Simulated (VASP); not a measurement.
# GaAs (F-43m) in VASP: single point with LDA

Aim: the single point of GaAs with LDA.

All numbers are computed with VASP 6.6.1; they aren't measurements. Logs are shortened: lines on timing, memory, paths and dates and some standing lists are left out, and cuts for length are marked.

## (1) The cell of the first run

It takes space group F-43m (No. 216, cubic). The conventional cell has a = 5.654 Å, b = 5.654 Å, c = 5.654 Å, α = 90.00°, β = 90.00°, γ = 90.00°. Ga (site symmetry -43m) has 4 As at 2.45 Å within 3.2 Å. As (site symmetry -43m) has 4 Ga at 2.45 Å within 3.2 Å.

## (2) Single point, LDA

Input file INCAR:

```
SYSTEM = GaAs
  ALGO = Normal
  EDIFF = 1E-6
  ENCUT = 500
  GGA = CA
  GGA_COMPAT = .FALSE.
  ISIF = 2
  ISMEAR = 0
  LASPH = .TRUE.
  LCHARG = .FALSE.
  LREAL = .FALSE.
  LWAVE = .FALSE.
  NBANDS = 16
  NELM = 120
  PREC = Accurate
  SIGMA = 0.1
```

Input file KPOINTS:

```
k-points
0
G
  6 6 6
  0 0 0
```

Input file POSCAR:

```
GaAs
1.0
    0.0000000000      2.8268500000      2.8268500000
    2.8268500000      0.0000000000      2.8268500000
    2.8268500000      2.8268500000      0.0000000000
Ga As
1 1
Direct
    0.0000000000      0.0000000000      0.0000000000
    0.7500000000      0.7500000000      0.7500000000
```

Potentials or basis: VASP PAW LDA potentials, release 64 (Ga_d, As).

The run is started by

```
cat potpaw_LDA.64/Ga_d/POTCAR potpaw_LDA.64/As/POTCAR > POTCAR
mpirun -np 1 vasp_std > vasp.out
```

OUTCAR:

```text
SYSTEM = GaAs
   EDIFF = 1E-6
   ENCUT = 500
   GGA = CA
   ISIF = 2
   ISMEAR = 0
   LASPH = .TRUE.
   LREAL = .FALSE.
   NELM = 120
   PREC = Accurate

 ion  position               nearest neighbor table
   1  0.000  0.000  0.000-   2 2.45   2 2.45   2 2.45   2 2.45
   2  0.750  0.750  0.750-   1 2.45   1 2.45   1 2.45   1 2.45

  LATTYP: Found a face centered cubic cell.
 ALAT       =     5.6537000000

  Lattice vectors:

 A1 = (   0.0000000000,   2.8268500000,   2.8268500000)
 A2 = (   2.8268500000,   0.0000000000,   2.8268500000)
 A3 = (   2.8268500000,   2.8268500000,   0.0000000000)

Analysis of symmetry for initial positions (statically):
=====================================================================
 Subroutine PRICEL returns:
 Original cell was already a primitive cell.

 Routine SETGRP: Setting up the symmetry group for a
 face centered cubic supercell.

 Subroutine GETGRP returns: Found 24 space group operations
 (whereof 24 operations were pure point group operations)
 out of a pool of 48 trial point group operations.

The static configuration has the point symmetry T_d .

Analysis of symmetry for dynamics (positions and initial velocities):
=====================================================================
 Subroutine PRICEL returns:
 Original cell was already a primitive cell.

 Routine SETGRP: Setting up the symmetry group for a
 face centered cubic supercell.

 Subroutine GETGRP returns: Found 24 space group operations
 (whereof 24 operations were pure point group operations)
 out of a pool of 48 trial point group operations.

The dynamic configuration has the point symmetry T_d .

 Subroutine INISYM returns: Found 24 space group operations
 (whereof 24 operations are pure point group operations),
 and found     1 'primitive' translations

----------------------------------------------------------------------------------------

                                     Primitive cell

  volume of cell :      45.1792

  direct lattice vectors                    reciprocal lattice vectors
     0.000000000  2.826850000  2.826850000    -0.176875321  0.176875321  0.176875321
     2.826850000  0.000000000  2.826850000     0.176875321 -0.176875321  0.176875321
     2.826850000  2.826850000  0.000000000     0.176875321  0.176875321 -0.176875321

  length of vectors
     3.997769609  3.997769609  3.997769609     0.306357042  0.306357042  0.306357042

  position of ions in fractional coordinates (direct lattice)
     0.000000000  0.000000000  0.000000000
     0.750000000  0.750000000  0.750000000

  ion indices of the primitive-cell ions
   primitive index   ion index
                 1           1
                 2           2

----------------------------------------------------------------------------------------

 KPOINTS: k-points

Automatic generation of k-mesh.
 Grid dimensions read from file:
 generate k-points for:    6    6    6

 Generating k-lattice:

  Cartesian coordinates                     Fractional coordinates (reciprocal lattice)
    -0.029479220  0.029479220  0.029479220     0.166666667  0.000000000  0.000000000
     0.029479220 -0.029479220  0.029479220     0.000000000  0.166666667  0.000000000
     0.029479220  0.029479220 -0.029479220     0.000000000  0.000000000  0.166666667

  Length of vectors
     0.051059507  0.051059507  0.051059507

  Shift w.r.t. Gamma in fractional coordinates (k-lattice)
     0.000000000  0.000000000  0.000000000

 Subroutine IBZKPT returns following result:
 ===========================================

 Found     16 irreducible k-points:

 Following reciprocal coordinates:
            Coordinates               Weight
  0.000000  0.000000  0.000000      1.000000
  0.166667  0.000000  0.000000      8.000000
  0.333333  0.000000  0.000000      8.000000
  0.500000  0.000000  0.000000      4.000000
  0.166667  0.166667  0.000000      6.000000
  0.333333  0.166667  0.000000     24.000000
[... 8 lines left out ...]
 -0.333333  0.333333  0.166667     24.000000
 -0.333333  0.500000  0.166667     12.000000
   k-points           NKPTS =     16   k-points in BZ     NKDIM =     16   number of bands    NBANDS=     16
   number of dos      NEDOS =    301   number of ions     NIONS =      2
   total plane-waves  NPLWV =  27000
   dimension x,y,z NGX =    30 NGY =   30 NGZ =   30
   dimension x,y,z NGXF=    60 NGYF=   60 NGZF=   60
   ions per type =               1   1
   NGX,Y,Z   is equivalent  to a cutoff of  12.48, 12.48, 12.48 a.u.
   NGXF,Y,Z  is equivalent  to a cutoff of  24.95, 24.95, 24.95 a.u.
 SYSTEM =  GaAs
   PREC   = accura    normal or accurate (medium, high low for compatibility)
   ISTART =      0    job   : 0-new  1-cont  2-samecut
   ICHARG =      2    charge: 1-file 2-atom 10-const
   ISPIN  =      1    spin polarized calculation?
   LNONCOLLINEAR =      F non collinear calculations
   LSORBIT =      F    spin-orbit coupling
   LASPH  =      T    aspherical Exc in radial PAW
   ENCUT  =  500.0 eV  36.75 Ry    6.06 a.u.   7.29  7.29  7.29*2*pi/ulx,y,z
   NELM   =    120;   NELMIN=  2; NELMDL= -5     # of ELM steps
   EDIFF  = 0.1E-05   stopping-criterion for ELM
   LREAL  =      F    real-space projection
   EDIFFG = 0.1E-04   stopping-criterion for IOM
   NSW    =      0    number of steps for IOM
   IBRION =     -1    ionic relax: 0-MD 1-quasi-New 2-CG
   NFREE  =      0    steps in history (QN), initial steepest desc. (CG)
   ISIF   =      2    stress and relaxation
   ISYM   =      2    0-nonsym 1-usesym 2-fastsym
   POTIM  = 0.5000    time-step for ionic-motion
   TEBEG  =    0.0;   TEEND  =   0.0 temperature during run
   PSTRESS=    0.0 pullay stress
   NELECT =      18.0000    total number of electrons
   NUPDOWN=      -1.0000    fix difference up-down
   EMIN   =  10.00;   EMAX   =-10.00  energy-range for DOS
   EFERMI =   0.00;   METHOD = LEGACY
   ISMEAR =     0;   SIGMA  =   0.10  broadening in eV -4-tet -1-fermi 0-gaus
   EFERMI_NEDOS =   21; number of points for ismear=-14 and -15
   IALGO  =     38    algorithm
   IMIX   =      4    mixing-type and parameters
     AMIX     =   0.40;   BMIX     =  1.00
     AMIX_MAG =   1.60;   BMIX_MAG =  1.00
  volume/ion in A,a.u.               =      22.59       152.44
  Fermi-wavevector in a.u.,A,eV,Ry     =   1.204628  2.276417 19.743799  1.451128
  Thomas-Fermi vector in A             =   2.340347
   LORBIT       =      0    0 simple, 1 ext, 2 COOP (PROOUT), +10 PAW based schemes
   GGA     = CA    functional components
   LHFCALC =     F    Hartree Fock is set to
   AEXX    =    0.0000 exact exchange contribution
   IVDW    =     0    specifies the selected vdW correction
   LEPSILON=     F    determine dielectric tensor
   LRPA    =     F    only Hartree local field effects (RPA)
 non-spin polarized calculation
 Gauss-broadening in eV      SIGMA  =   0.10
  energy-cutoff  :      500.00
  volume of cell :       45.18
 maximum number of plane-waves:      1167
 NGX is ok and might be reduce to    30

 number of electron      17.9999995 magnetization

 Free energy of the ion-electron system (eV)
  ---------------------------------------------------
  ext. energy  EPLUGINS =         0.00000000
  ---------------------------------------------------
  free energy    TOTEN  =        -9.60959299 eV

  energy without entropy =       -9.60953235  energy(sigma->0) =       -9.60956267

 E-fermi :   3.9890     XC(G=0):  -9.9097

 val. band max:        3.8105905778   @ k =   0.0000   0.0000   0.0000
 cond. band min:       4.1382419281   @ k =   0.0000   0.0000   0.0000
 fundamental gap:      0.3276513503
 Fermi energy:         3.9890349612

 k-point     1 :       0.0000    0.0000    0.0000
  band No.  band energies     occupation
      1     -11.1311      2.00000
      2     -11.1311      2.00000
      3     -11.1311      2.00000
      4     -11.0534      2.00000
      5     -11.0534      2.00000
      6      -8.9549      2.00000
[... 8 lines left out ...]
     15      13.9741      0.00000
     16      13.9741      0.00000

 k-point     2 :       0.1667    0.0000    0.0000
  band No.  band energies     occupation
      1     -11.1525      2.00000
      2     -11.1253      2.00000
      3     -11.1253      2.00000
      4     -11.0536      2.00000
      5     -11.0536      2.00000
      6      -8.6354      2.00000
[... 8 lines left out ...]
     15      12.8334      0.00000
     16      12.8334      0.00000

 k-point     3 :       0.3333    0.0000    0.0000
  band No.  band energies     occupation
      1     -11.1902      2.00000
      2     -11.1157      2.00000
      3     -11.1157      2.00000
      4     -11.0518      2.00000
      5     -11.0518      2.00000
      6      -7.8083      2.00000
[... 8 lines left out ...]
     15      13.4425      0.00000
     16      13.4425      0.00000

 k-point     4 :       0.5000    0.0000    0.0000
  band No.  band energies     occupation
      1     -11.2073      2.00000
      2     -11.1121      2.00000
      3     -11.1121      2.00000
      4     -11.0496      2.00000
      5     -11.0496      2.00000
      6      -7.1897      2.00000
[... 8 lines left out ...]
     15      15.6197      0.00000
     16      15.6197      0.00000
[... 172 lines left out ...]
 k-point    14 :       0.5000    0.3333    0.1667
  band No.  band energies     occupation
      1     -11.2132      2.00000
      2     -11.1046      2.00000
      3     -11.0977      2.00000
      4     -11.0637      2.00000
      5     -11.0475      2.00000
      6      -7.1447      2.00000
[... 8 lines left out ...]
     15      14.8177      0.00000
     16      16.8007      0.00000

 k-point    15 :      -0.3333    0.3333    0.1667
  band No.  band energies     occupation
      1     -11.2204      2.00000
      2     -11.1041      2.00000
      3     -11.0929      2.00000
      4     -11.0613      2.00000
      5     -11.0499      2.00000
      6      -6.6382      2.00000
[... 8 lines left out ...]
     15      15.8691      0.00000
     16      16.4752      0.00000

 k-point    16 :      -0.3333    0.5000    0.1667
  band No.  band energies     occupation
      1     -11.2292      2.00000
      2     -11.0962      2.00000
      3     -11.0868      2.00000
      4     -11.0682      2.00000
      5     -11.0464      2.00000
      6      -6.4043      2.00000
[... 8 lines left out ...]
     15      15.9567      0.00000
     16      17.0353      0.00000

------------------------ aborting loop because EDIFF is reached ----------------------------------------

  FORCE on cell =-STRESS in cart. coord.  units (eV):
  Direction    XX          YY          ZZ          XY          YZ          ZX
  --------------------------------------------------------------------------------------
  -------------------------------------------------------------------------------------
  Total       -0.4638660     -0.4638660     -0.4638660      0.0000000      0.0000000     -0.0000000
  in kB      -16.4499600    -16.4499600    -16.4499600      0.0000000      0.0000000     -0.0000000
  external PRESSURE =     -16.4499600 kB  Pullay stress =       0.0000000 kB

 VOLUME and BASIS-vectors are now :
 -----------------------------------------------------------------------------
  energy-cutoff  :      500.00
  volume of cell :       45.18
      direct lattice vectors                 reciprocal lattice vectors
     0.000000000  2.826850000  2.826850000    -0.176875321  0.176875321  0.176875321
     2.826850000  0.000000000  2.826850000     0.176875321 -0.176875321  0.176875321
     2.826850000  2.826850000  0.000000000     0.176875321  0.176875321 -0.176875321

 POSITION                                       TOTAL-FORCE (eV/Angst)
 -----------------------------------------------------------------------------------
      0.00000      0.00000      0.00000         0.000000      0.000000      0.000000
      4.24027      4.24027      4.24027        -0.000000     -0.000000     -0.000000
 -----------------------------------------------------------------------------------
    total drift:                                0.000000      0.000000      0.000000

  FREE ENERGIE OF THE ION-ELECTRON SYSTEM (eV)
  ---------------------------------------------------
  free  energy   TOTEN  =        -9.6095929877 eV

  energy  without entropy=       -9.6095323481  energy(sigma->0) =       -9.60956267
```

Run time: 12 s. Hardware: 1 thread of Intel Xeon 8481C, shared host; peak memory 0.15 GiB.

What came out:

```
Free energy            : -9.6096 eV
Pressure               : -1.6 GPa
Band gap on the k mesh : 0.33 eV
```

Levels at points of the mesh, in eV from the valence-band top:
```
           k point  band 5  band 6  band 7  band 8  band 9  band 10  band 11  band 12  band 13  band 14
(0.00, 0.00, 0.00)  -14.86  -12.77    0.00    0.00    0.00     0.33     3.67     3.67     3.67     7.33
(0.50, 0.00, 0.00)  -14.86  -11.00   -6.70   -1.15   -1.15     0.86     4.57     4.57     7.56    10.20
(0.50, 0.50, 0.00)  -14.85  -10.26   -6.88   -2.69   -2.69     1.33     1.55    10.04    10.04    10.79
```

Caveat: semilocal functionals underestimate gaps, and a narrow one can read as zero.
